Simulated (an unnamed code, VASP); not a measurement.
# One calculation of BaTa3O2, two programs

```
Ba Ta O
1.0
     2.68727    1.55149    6.41344
    -2.68727    1.55149    6.41344
     0.00000   -3.10299    6.41344
Ba Ta O
1 3 2
Direct
  0.00000 0.00000 0.00000
  0.00000 0.50000 0.00000
  0.50000 0.00000 0.00000
  0.00000 0.00000 0.50000
  0.75738 0.75738 0.75738
  0.24262 0.24262 0.24262
```

Change from the starting cell: species swapped into the Zr2V3Fe type (R-3m, No. 166).

Alike in both runs: functional PBE; k mesh 12 × 12 × 12; occupations gaussian, width 0.1 eV; no spin polarisation.

The unnamed code relaxed the structure, and its values are those at the end. VASP's run is a single point on that final structure, the one shown.

|  | VASP | unnamed code |
| --- | --- | --- |
| version | VASP 6.6.1 | unnamed code |
| potentials or method | VASP PAW PBE potentials, release 64 (Ba_sv, Ta_pv, O) | scalar-relativistic, plane waves, PAW |
| plane-wave cutoff (eV) | 520 | 420 |
| valence electrons in the cell | 55 | 61 |

The unnamed code gave:

```
gap on the k mesh at the Fermi level (eV) : none
pressure (GPa)                            : 0.0
rms of the force components (eV/Å)        : 0.001
```

What did VASP give for the same quantities?

gap on the k mesh at the Fermi level (eV): none; pressure (GPa): 0.3; rms of the force components (eV/Å): 0.026.

A gap of «none» marks a metal or a gap that the smearing closes. With one functional, cell and mesh, what is left measures potentials, basis and numerics. VASP's potentials hold 55 valence electrons a cell and the unnamed code's 61, so a difference there can come from the potentials and not from the codes.

Spin-orbit coupling is off throughout.

How long it took:

- unnamed code: 8.6 min of wall time on 1 thread of an Intel Xeon at 2.5 GHz (Skylake/Cascade Lake), started by `dft run input.yaml --threads 1 --pin off --max-ram 2560MiB --backend cpu --events-out ev --progress --plain --runs-dir out`.

Each time is that of a single run on a host shared with other jobs, which can slow it. The unnamed code's time covers its whole relaxation, of 3 steps. The unnamed code was a development build. These times show the scale of the cost.
